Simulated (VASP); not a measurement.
# TaSe2 in VASP: single point with PBEsol+D3(BJ)

Aim: the single point of TaSe2 with PBEsol+D3(BJ).

Everything below comes from runs of VASP 6.6.1. Logs are shortened: lines on timing, memory, paths and dates and some standing lists are left out, and cuts for length are marked.

## (1) The cell of the first run

The cell holds a slab with vacuum, 3 atoms: a = 3.368 Å, b = 3.368 Å, c = 25.020 Å, α = 90.00°, β = 90.00°, γ = 120.00°.

## (2) Single point, PBEsol+D3(BJ)

INCAR

```
SYSTEM = TaSe2
PREC     = Accurate       ! precision mode
ENCUT    = 400            ! plane-wave cutoff, eV
EDIFF    = 1E-6           ! SCF threshold, eV
ISMEAR   = 0              ! smearing method
SIGMA    = 0.04           ! smearing width, eV
LREAL    = .False.        ! projectors in reciprocal space
LASPH    = .True.         ! aspherical terms in the spheres
NELM     = 120            ! most SCF steps
ALGO     = Normal         ! electronic algorithm
ISIF     = 2              ! what is computed and relaxed
LWAVE    = .False.        ! write WAVECAR
LCHARG   = .False.        ! write CHGCAR
LDIPOL   = .True.       
IDIPOL   = 3            
DIPOL    = 0.5 0.5 0.372
GGA      = PS             ! functional
IVDW     = 12             ! dispersion correction
NBANDS   = 18             ! bands
GGA_COMPAT= .False.      
NELMDL   = -8
```

KPOINTS

```
regular mesh
0
Gamma
  12 12 1
  0 0 0
```

POSCAR

```
TaSe2
1.0
    3.3683163417      0.0000000000      0.0000000000
   -1.6841581709      2.9170475199      0.0000000000
    0.0000000000      0.0000000000     25.0200000000
Se Ta
2 1
Direct
    0.6666666667      0.3333333333      0.3045054636
    0.6666666667      0.3333333333      0.4386759557
    0.3333333333      0.6666666667      0.3718255316
```

Potentials or basis: VASP PAW PBE potentials, release 64 (Se, Ta_pv).

The run is started by

```console
cat potpaw_PBE.64/Se/POTCAR potpaw_PBE.64/Ta_pv/POTCAR > POTCAR
mpirun -np 1 vasp_std > vasp.out
```

OUTCAR:

```text
SYSTEM = TaSe2
   PREC = Accurate
   ENCUT = 400
   EDIFF = 1E-6
   ISMEAR = 0
   LREAL = .False.
   LASPH = .True.
   NELM = 120
   ISIF = 2
   GGA = PS
   IVDW = 12
   NELMDL = -8
 IVDW          = 12

 ion  position               nearest neighbor table
   1  0.667  0.333  0.305-   3 2.57   3 2.57   3 2.57
   2  0.667  0.333  0.439-   3 2.57   3 2.57   3 2.57
   3  0.333  0.667  0.372-   2 2.57   2 2.57   2 2.57   1 2.57   1 2.57   1 2.57

  LATTYP: Found a hexagonal cell.
 ALAT       =     3.3683163417
 C/A-ratio  =     7.4280434086

  Lattice vectors:

 A1 = (   3.3683163417,   0.0000000000,   0.0000000000)
 A2 = (  -1.6841581709,   2.9170475199,   0.0000000000)
 A3 = (   0.0000000000,   0.0000000000,  25.0200000000)

Analysis of symmetry for initial positions (statically):
=====================================================================
 Subroutine PRICEL returns:
 Original cell was already a primitive cell.

 Routine SETGRP: Setting up the symmetry group for a
 hexagonal supercell.

 Subroutine GETGRP returns: Found  6 space group operations
 (whereof  6 operations were pure point group operations)
 out of a pool of 24 trial point group operations.

The static configuration has the point symmetry C_3v.

Analysis of symmetry for dynamics (positions and initial velocities):
=====================================================================
 Subroutine PRICEL returns:
 Original cell was already a primitive cell.

 Routine SETGRP: Setting up the symmetry group for a
 hexagonal supercell.

 Subroutine GETGRP returns: Found  6 space group operations
 (whereof  6 operations were pure point group operations)
 out of a pool of 24 trial point group operations.

The dynamic configuration has the point symmetry C_3v.

 Subroutine INISYM returns: Found  6 space group operations
 (whereof  6 operations are pure point group operations),
 and found     1 'primitive' translations

----------------------------------------------------------------------------------------

                                     Primitive cell

  volume of cell :     245.8350

  direct lattice vectors                    reciprocal lattice vectors
     3.368316342  0.000000000  0.000000000     0.296884229  0.171406190  0.000000000
    -1.684158171  2.917047520  0.000000000     0.000000000  0.342812379  0.000000000
     0.000000000  0.000000000 25.020000000     0.000000000  0.000000000  0.039968026

  length of vectors
     3.368316342  3.368316342 25.020000000     0.342812379  0.342812379  0.039968026

  position of ions in fractional coordinates (direct lattice)
     0.666666667  0.333333333  0.304505464
     0.666666667  0.333333333  0.438675956
     0.333333333  0.666666667  0.371825532

  ion indices of the primitive-cell ions
   primitive index   ion index
                 1           1
                 2           2
                 3           3

----------------------------------------------------------------------------------------

 KPOINTS: regular mesh

Automatic generation of k-mesh.
 Grid dimensions read from file:
 generate k-points for:   12   12    1

 Generating k-lattice:

  Cartesian coordinates                     Fractional coordinates (reciprocal lattice)
     0.024740352  0.014283849  0.000000000     0.083333333  0.000000000  0.000000000
     0.000000000  0.028567698  0.000000000     0.000000000  0.083333333  0.000000000
     0.000000000  0.000000000  0.039968026     0.000000000  0.000000000  1.000000000

  Length of vectors
     0.028567698  0.028567698  0.039968026

  Shift w.r.t. Gamma in fractional coordinates (k-lattice)
     0.000000000  0.000000000  0.000000000

 Subroutine IBZKPT returns following result:
 ===========================================

 Found     19 irreducible k-points:

 Following reciprocal coordinates:
            Coordinates               Weight
  0.000000  0.000000  0.000000      1.000000
  0.083333  0.000000  0.000000      6.000000
  0.166667  0.000000  0.000000      6.000000
  0.250000  0.000000  0.000000      6.000000
  0.333333  0.000000  0.000000      6.000000
  0.416667  0.000000  0.000000      6.000000
[... 11 lines left out ...]
  0.333333  0.250000  0.000000     12.000000
  0.333333  0.333333  0.000000      2.000000
   k-points           NKPTS =     19   k-points in BZ     NKDIM =     19   number of bands    NBANDS=     18
   number of dos      NEDOS =    301   number of ions     NIONS =      3
   total plane-waves  NPLWV =  96768
   dimension x,y,z NGX =    24 NGY =   24 NGZ =  168
   dimension x,y,z NGXF=    48 NGYF=   48 NGZF=  336
   ions per type =               2   1
   NGX,Y,Z   is equivalent  to a cutoff of  11.85, 11.85, 11.16 a.u.
   NGXF,Y,Z  is equivalent  to a cutoff of  23.69, 23.69, 22.33 a.u.
 SYSTEM =  TaSe2
   PREC   = accura    normal or accurate (medium, high low for compatibility)
   ISTART =      0    job   : 0-new  1-cont  2-samecut
   ICHARG =      2    charge: 1-file 2-atom 10-const
   ISPIN  =      1    spin polarized calculation?
   LNONCOLLINEAR =      F non collinear calculations
   LSORBIT =      F    spin-orbit coupling
   LASPH  =      T    aspherical Exc in radial PAW
   ENCUT  =  400.0 eV  29.40 Ry    5.42 a.u.   5.49  5.49 40.80*2*pi/ulx,y,z
   NELM   =    120;   NELMIN=  2; NELMDL= -8     # of ELM steps
   EDIFF  = 0.1E-05   stopping-criterion for ELM
   LREAL  =      F    real-space projection
   EDIFFG = 0.1E-04   stopping-criterion for IOM
   NSW    =      0    number of steps for IOM
   IBRION =     -1    ionic relax: 0-MD 1-quasi-New 2-CG
   NFREE  =      0    steps in history (QN), initial steepest desc. (CG)
   ISIF   =      2    stress and relaxation
   ISYM   =      2    0-nonsym 1-usesym 2-fastsym
   POTIM  = 0.5000    time-step for ionic-motion
   TEBEG  =    0.0;   TEEND  =   0.0 temperature during run
   PSTRESS=    0.0 pullay stress
   NELECT =      23.0000    total number of electrons
   NUPDOWN=      -1.0000    fix difference up-down
   EMIN   =  10.00;   EMAX   =-10.00  energy-range for DOS
   EFERMI =   0.00;   METHOD = LEGACY
   ISMEAR =     0;   SIGMA  =   0.04  broadening in eV -4-tet -1-fermi 0-gaus
   EFERMI_NEDOS =   21; number of points for ismear=-14 and -15
   IALGO  =     38    algorithm
   IMIX   =      4    mixing-type and parameters
     AMIX     =   0.40;   BMIX     =  1.00
     AMIX_MAG =   1.60;   BMIX_MAG =  1.00
  volume/ion in A,a.u.               =      81.94       552.99
  Fermi-wavevector in a.u.,A,eV,Ry     =   0.743195  1.404435  7.515029  0.552339
  Thomas-Fermi vector in A             =   1.838253
   LORBIT       =      0    0 simple, 1 ext, 2 COOP (PROOUT), +10 PAW based schemes
   GGA     = PS    functional components
   LHFCALC =     F    Hartree Fock is set to
   AEXX    =    0.0000 exact exchange contribution
   IVDW    =    12    specifies the selected vdW correction
   LEPSILON=     F    determine dielectric tensor
   LRPA    =     F    only Hartree local field effects (RPA)
 non-spin polarized calculation
 Gauss-broadening in eV      SIGMA  =   0.04
  energy-cutoff  :      400.00
  volume of cell :      245.83
 maximum number of plane-waves:      4537
 NGX is ok and might be reduce to    24
   NGX = 11   NGY = 11   NGZ = 81

 dipolmoment           0.000000      0.000000      0.000379 electrons x Angstroem

 number of electron      23.0000003 magnetization

 dipolmoment           0.000000      0.000000     -0.001153 electrons x Angstroem

 Free energy of the ion-electron system (eV)
  ---------------------------------------------------
  ext. energy  EPLUGINS =         0.00000000
  ---------------------------------------------------
  free energy    TOTEN  =       -22.65470325 eV

  energy without entropy =      -22.65287898  energy(sigma->0) =      -22.65379112

 E-fermi :  -2.9187     XC(G=0):  -3.1334

 val. band max:       -2.9417543373   @ k =   0.2500   0.1667   0.0000
 cond. band min:      -2.8336206017   @ k =   0.1667   0.0833   0.0000
 fundamental gap:      0.1081337356
 Fermi energy:        -2.9187102969

 k-point     1 :       0.0000    0.0000    0.0000
  band No.  band energies     occupation
      1     -37.3119      2.00000
      2     -37.1882      2.00000
      3     -37.1882      2.00000
      4     -17.1678      2.00000
      5     -15.8973      2.00000
      6      -8.5866      2.00000
[... 10 lines left out ...]
     17       1.5633      0.00000
     18       2.2339      0.00000

 k-point     2 :       0.0833    0.0000    0.0000
  band No.  band energies     occupation
      1     -37.3082      2.00000
      2     -37.2067      2.00000
      3     -37.1924      2.00000
      4     -17.0692      2.00000
      5     -15.8538      2.00000
      6      -8.4577      2.00000
[... 10 lines left out ...]
     17       2.0159      0.00000
     18       2.3708      0.00000

 k-point     3 :       0.1667    0.0000    0.0000
  band No.  band energies     occupation
      1     -37.2980      2.00000
      2     -37.2568      2.00000
      3     -37.2039      2.00000
      4     -16.7884      2.00000
      5     -15.7297      2.00000
      6      -8.0993      2.00000
[... 10 lines left out ...]
     17       2.5575      0.00000
     18       2.7472      0.00000

 k-point     4 :       0.2500    0.0000    0.0000
  band No.  band energies     occupation
      1     -37.3245      2.00000
      2     -37.2840      2.00000
      3     -37.2196      2.00000
      4     -16.3707      2.00000
      5     -15.5465      2.00000
      6      -7.6511      2.00000
[... 270 lines left out ...]
      4     -15.3732      2.00000
      5     -15.1065      2.00000
      6      -7.8951      2.00000
[... 10 lines left out ...]
     17       3.7117      0.00000
     18       4.7428      0.00000

 k-point    18 :       0.3333    0.2500    0.0000
  band No.  band energies     occupation
      1     -37.4110      2.00000
      2     -37.3284      2.00000
      3     -37.2509      2.00000
      4     -15.1587      2.00000
      5     -15.0097      2.00000
      6      -7.9254      2.00000
[... 10 lines left out ...]
     17       3.1975      0.00000
     18       4.5687      0.00000

 k-point    19 :       0.3333    0.3333    0.0000
  band No.  band energies     occupation
      1     -37.3912      2.00000
      2     -37.3595      2.00000
      3     -37.2490      2.00000
      4     -15.0819      2.00000
      5     -14.9709      2.00000
      6      -7.7264      2.00000
[... 10 lines left out ...]
     17       3.3849      0.00000
     18       3.9942      0.00000

------------------------ aborting loop because EDIFF is reached ----------------------------------------

 vacuum level on the upper side and lower side of the slab       (xc-potential included)        -0.018         0.002

 Edisp (eV)   -0.83926

 E8    (eV) :    -0.5899

  FORCE on cell =-STRESS in cart. coord.  units (eV):
  Direction    XX          YY          ZZ          XY          YZ          ZX
  --------------------------------------------------------------------------------------
  -------------------------------------------------------------------------------------
  Total       0.80876     0.80876     0.22070    -0.00000    -0.00000     0.00000
  in kB       5.27095     5.27095     1.43837    -0.00000    -0.00000     0.00000
  external pressure =        3.99 kB  Pullay stress =        0.00 kB

 VOLUME and BASIS-vectors are now :
 -----------------------------------------------------------------------------
  energy-cutoff  :      400.00
  volume of cell :      245.83
      direct lattice vectors                 reciprocal lattice vectors
     3.368316342  0.000000000  0.000000000     0.296884229  0.171406190  0.000000000
    -1.684158171  2.917047520  0.000000000     0.000000000  0.342812379  0.000000000
     0.000000000  0.000000000 25.020000000     0.000000000  0.000000000  0.039968026

 POSITION                                       TOTAL-FORCE (eV/Angst)
 -----------------------------------------------------------------------------------
      1.68416      0.97235      7.61873         0.000000      0.000000     -0.009254
      1.68416      0.97235     10.97567         0.000000      0.000000      0.140497
     -0.00000      1.94470      9.30307        -0.000000     -0.000000     -0.131243
 -----------------------------------------------------------------------------------
    total drift:                                0.000000     -0.000000     -0.000236

  FREE ENERGIE OF THE ION-ELECTRON SYSTEM (eV)
  ---------------------------------------------------
  free  energy   TOTEN  =       -23.4939659477 eV

  energy  without entropy=      -23.4921416814  energy(sigma->0) =      -23.49305381

 vacuum level on the upper side and lower side of the slab         2.461         2.484
```

Run time: 98 s. Hardware: 1 thread of AMD EPYC 7R43 (Zen 3), shared host; peak memory 0.29 GiB.

Results:

```
Free energy                : -23.4940 eV
Largest force              : 0.140 eV/Å
Band gap on the k mesh     : zero (an odd number of electrons rules out a gap without spin polarisation)
Dispersion energy per atom : -0.280 eV
```

Forces in eV/Å, atoms in the order of the input:
```
Se   0.000  0.000 -0.009
Se   0.000  0.000  0.140
Ta   0.000  0.000 -0.131
```

Levels at points of the mesh, in eV from the Fermi level:
```csv
k point,band 8,band 9,band 10,band 11,band 12,band 13,band 14,band 15
"(0.00, 0.00, 0.00)",-1.79,-1.73,-0.65,-0.65,0.57,3.50,3.50,3.60
"(0.50, 0.00, 0.00)",-3.67,-2.44,-1.62,-0.67,-0.39,3.53,3.79,4.27
```

Caveat: the PAW data sets were made with another functional, which shifts forces and pressure a little; spin-orbit coupling is left out, which moves the levels of the heavy elements.
